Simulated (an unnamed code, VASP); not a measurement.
Two plane-wave programs on BeCd2S3

```
Be Cd S
1.0
     5.14401    0.00000    0.00000
     0.00000    5.14401    0.00000
     0.00000    0.00000    6.95849
Be Cd S
1 2 3
Direct
  0.50000 0.50000 0.00000
  0.00000 0.50000 0.00000
  0.50000 0.00000 0.00000
  0.00000 0.00000 0.50000
  0.00000 0.00000 0.81163
  0.00000 0.00000 0.18837
```

Alike in both runs: functional PBE; k mesh 3 × 3 × 2; occupations gaussian, width 0.15 eV; no spin polarisation.

The unnamed code relaxed the structure, and its values are those at the end. VASP's run is a single point on that final structure, the one shown.

|  | VASP | unnamed code |
| --- | --- | --- |
| version | VASP 6.6.1 | unnamed code |
| potentials or method | VASP PAW PBE potentials, release 64 (Be, Cd, S) | scalar-relativistic, plane waves, PAW |
| plane-wave cutoff (eV) | 600 | 420 |
| valence electrons in the cell | 44 | 60 |

The unnamed code gave:

```
gap on the k mesh at the Fermi level (eV) : none
pressure (GPa)                            : 0.1
rms of the force components (eV/Å)        : 0.003
```

Q: Which values does VASP return?

A: gap on the k mesh at the Fermi level (eV): none; pressure (GPa): 0.2; rms of the force components (eV/Å): 0.023.

A gap of «none» marks a metal or a gap that the smearing closes. VASP's potentials hold 44 valence electrons a cell and the unnamed code's 60, so a difference there can come from the potentials and not from the codes.

The k mesh is coarse, so the values compare programs but aren't converged.

Cost of the runs:

|  | unnamed code | VASP |
| --- | --- | --- |
| wall time | 15 s | not given |
| run on | 1 thread | 1 core |
| processor | Intel Xeon at 2.7 GHz | Intel Xeon 8259CL |
| launch command | `dft run input.yaml --threads 1 --pin off --max-ram 2560MiB --backend cpu --events-out ev --progress --plain --runs-dir out` | `mpirun -np 1 vasp_std > vasp.out` |

Each run was timed once on a host shared with other jobs, which can slow it. The unnamed code's time covers its whole relaxation, of 5 steps. The unnamed code was a development build.
